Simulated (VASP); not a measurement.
# Co (Fd-3m) in VASP: further runs, part 2 of 2

VASP 6.6.1.

**3. Single point, PBE**

This run uses another cell than the first one, of 14.87 Å³/atom.

File INCAR:

```
PREC = Accurate
ENCUT = 690
EDIFF = 1E-6
ISMEAR = 0
SIGMA = 0.1
LREAL = F
LASPH = T
NELM = 120
ALGO = Normal
ISIF = 2
LWAVE = F
LCHARG = F
GGA = PE
NBANDS = 24
GGA_COMPAT = F
```

File KPOINTS:

```
regular mesh
0
Gamma
  20 20 20
```

File POSCAR:

```
Co
1.0
    0.0000000000      2.4591855700      2.4591855700
    2.4591855700      0.0000000000      2.4591855700
    2.4591855700      2.4591855700      0.0000000000
Co
2
Direct
    0.0000000000      0.0000000000      0.0000000000
    0.2500000000      0.2500000000      0.2500000000
```

Potentials or basis: VASP PAW PBE potentials, release 64 (Co_sv).

Run with:

```
$ cat potpaw_PBE.64/Co_sv/POTCAR > POTCAR
$ mpirun -np 1 vasp_std > vasp.out
```

OUTCAR:

```text
PREC = Accurate
   ENCUT = 690
   EDIFF = 1E-6
   ISMEAR = 0
   LREAL = F
   LASPH = T
   NELM = 120
   ISIF = 2
   GGA = PE

 ion  position               nearest neighbor table
   1  0.000  0.000  0.000-   2 2.13   2 2.13   2 2.13   2 2.13
   2  0.250  0.250  0.250-   1 2.13   1 2.13   1 2.13   1 2.13

  LATTYP: Found a face centered cubic cell.
 ALAT       =     4.9183711400

  Lattice vectors:

 A1 = (   0.0000000000,   2.4591855700,   2.4591855700)
 A2 = (   2.4591855700,   0.0000000000,   2.4591855700)
 A3 = (   2.4591855700,   2.4591855700,   0.0000000000)

Analysis of symmetry for initial positions (statically):
=====================================================================
 Subroutine PRICEL returns:
 Original cell was already a primitive cell.

 Routine SETGRP: Setting up the symmetry group for a
 face centered cubic supercell.

 Subroutine GETGRP returns: Found 48 space group operations
 (whereof 24 operations were pure point group operations)
 out of a pool of 48 trial point group operations.

The static configuration has the point symmetry T_d .
 The point group associated with its full space group is O_h .

Analysis of symmetry for dynamics (positions and initial velocities):
=====================================================================
 Subroutine PRICEL returns:
 Original cell was already a primitive cell.

 Routine SETGRP: Setting up the symmetry group for a
 face centered cubic supercell.

 Subroutine GETGRP returns: Found 48 space group operations
 (whereof 24 operations were pure point group operations)
 out of a pool of 48 trial point group operations.

The dynamic configuration has the point symmetry T_d .
 The point group associated with its full space group is O_h .

 Subroutine INISYM returns: Found 48 space group operations
 (whereof 24 operations are pure point group operations),
 and found     1 'primitive' translations

[... 110 lines left out ...]
   EFERMI_NEDOS =   21; number of points for ismear=-14 and -15
   IALGO  =     38    algorithm
   IMIX   =      4    mixing-type and parameters
     AMIX     =   0.40;   BMIX     =  1.00
     AMIX_MAG =   1.60;   BMIX_MAG =  1.00
  volume/ion in A,a.u.               =      14.87       100.36
  Fermi-wavevector in a.u.,A,eV,Ry     =   1.711722  3.234685 39.864953  2.929991
  Thomas-Fermi vector in A             =   2.789783
   LORBIT       =      0    0 simple, 1 ext, 2 COOP (PROOUT), +10 PAW based schemes
   GGA     = PE    functional components
   LHFCALC =     F    Hartree Fock is set to
   AEXX    =    0.0000 exact exchange contribution
   IVDW    =     0    specifies the selected vdW correction
   LEPSILON=     F    determine dielectric tensor
   LRPA    =     F    only Hartree local field effects (RPA)
 non-spin polarized calculation
 Gauss-broadening in eV      SIGMA  =   0.10
  energy-cutoff  :      690.00
  volume of cell :       29.74
 maximum number of plane-waves:      1243
 NGX is ok and might be reduce to    30
   NGX = 15   NGY = 15   NGZ = 15

 number of electron      34.0000005 magnetization

 Free energy of the ion-electron system (eV)
  ---------------------------------------------------
  ext. energy  EPLUGINS =         0.00000000
  ---------------------------------------------------
  free energy    TOTEN  =       -11.52007582 eV

  energy without entropy =      -11.49733447  energy(sigma->0) =      -11.50870514

 E-fermi :   7.6204     XC(G=0): -11.7106

 val. band max:        7.6176600240   @ k =   0.4000   0.1000   0.0000
 cond. band min:       7.6212786071   @ k =   0.5000   0.3000   0.1000
 fundamental gap:      0.0036185831
 Fermi energy:         7.6204004228

 k-point     1 :       0.0000    0.0000    0.0000
  band No.  band energies     occupation
      1     -87.6963      2.00000
      2     -87.4582      2.00000
      3     -51.0745      2.00000
      4     -51.0745      2.00000
      5     -51.0745      2.00000
      6     -50.6748      2.00000
[... 637 lines left out ...]
     23      20.1347      0.00000
     24      21.4444      0.00000

 [... further k-points ...]

------------------------ aborting loop because EDIFF is reached ----------------------------------------

  FORCE on cell =-STRESS in cart. coord.  units (eV):
  Direction    XX          YY          ZZ          XY          YZ          ZX
  --------------------------------------------------------------------------------------
  -------------------------------------------------------------------------------------
  Total       -0.1492865     -0.1492865     -0.1492865      0.0000000      0.0000000      0.0000000
  in kB       -8.0413160     -8.0413160     -8.0413160      0.0000000      0.0000000      0.0000000
  external PRESSURE =      -8.0413160 kB  Pullay stress =       0.0000000 kB

 VOLUME and BASIS-vectors are now :
 -----------------------------------------------------------------------------
  energy-cutoff  :      690.00
  volume of cell :       29.74
      direct lattice vectors                 reciprocal lattice vectors
     0.000000000  2.459185570  2.459185570    -0.203319345  0.203319345  0.203319345
     2.459185570  0.000000000  2.459185570     0.203319345 -0.203319345  0.203319345
     2.459185570  2.459185570  0.000000000     0.203319345  0.203319345 -0.203319345

 POSITION                                       TOTAL-FORCE (eV/Angst)
 -----------------------------------------------------------------------------------
      0.00000      0.00000      0.00000         0.000000      0.000000      0.000000
      1.22959      1.22959      1.22959        -0.000000     -0.000000     -0.000000
 -----------------------------------------------------------------------------------
    total drift:                                0.000000      0.000000      0.000000

  FREE ENERGIE OF THE ION-ELECTRON SYSTEM (eV)
  ---------------------------------------------------
  free  energy   TOTEN  =       -11.5200758180 eV

  energy  without entropy=      -11.4973344676  energy(sigma->0) =      -11.50870514
```

OSZICAR:

```text
N       E                     dE             d eps       ncg     rms          rms(c)
DAV:   1     0.672311759270E+03    0.67231E+03   -0.22401E+04 15240   0.456E+03
DAV:   2     0.469960787413E+02   -0.62532E+03   -0.60014E+03 17928   0.107E+03
DAV:   3    -0.119668385316E+02   -0.58963E+02   -0.58226E+02 15672   0.293E+02
DAV:   4    -0.132111073107E+02   -0.12443E+01   -0.12433E+01 16688   0.460E+01
DAV:   5    -0.133045006872E+02   -0.93393E-01   -0.93393E-01 17512   0.190E+01    0.137E+01
DAV:   6    -0.126470232011E+02    0.65748E+00   -0.19111E+01 14768   0.104E+02    0.141E+01
DAV:   7    -0.115205196252E+02    0.11265E+01   -0.49829E+00 14624   0.540E+01    0.106E+00
DAV:   8    -0.115216027875E+02   -0.10832E-02   -0.51352E-02 17544   0.333E+00    0.681E-01
DAV:   9    -0.115203279776E+02    0.12748E-02   -0.76787E-03 22048   0.176E+00    0.138E-01
DAV:  10    -0.115200809463E+02    0.24703E-03   -0.64919E-04 17352   0.353E-01    0.453E-02
DAV:  11    -0.115200757949E+02    0.51515E-05   -0.79052E-05 16824   0.235E-01    0.900E-03
DAV:  12    -0.115200758180E+02   -0.23191E-07   -0.20663E-06 10728   0.305E-02
   1 F= -.11520076E+02 E0= -.11508705E+02  d E =-.227414E-01
```

Run time: 3.4 min. Hardware: 1 thread of Intel Xeon Platinum 8375C at 2.90GHz (Ice Lake), shared host; peak memory 0.33 GiB.

Results:

| Quantity | Value |
| --- | --- |
| Free energy | -11.5201 eV |
| Pressure | -0.8 GPa |
| Band gap on the k mesh | zero (bands 17 and 18 overlap by 0.84 eV) |

Levels at points of the mesh, in eV from the Fermi level:
```csv
k point,band 14,band 15,band 16,band 17,band 18,band 19,band 20,band 21
"(0.00, 0.00, 0.00)",-2.89,-1.06,-1.06,-1.06,0.27,0.27,13.23,13.23
"(0.50, 0.00, 0.00)",-2.89,-1.55,-0.61,-0.61,0.07,0.07,1.45,9.68
"(0.50, 0.50, 0.00)",-2.05,-1.35,-1.35,0.24,0.24,1.83,1.83,4.84
```

Caveat: the run has no spin polarisation. Spin polarisation is off, so any magnetic state and its effect on volume and gap are missing.

The gap in the log of VASP goes by the Fermi energy; the results here count the filled bands.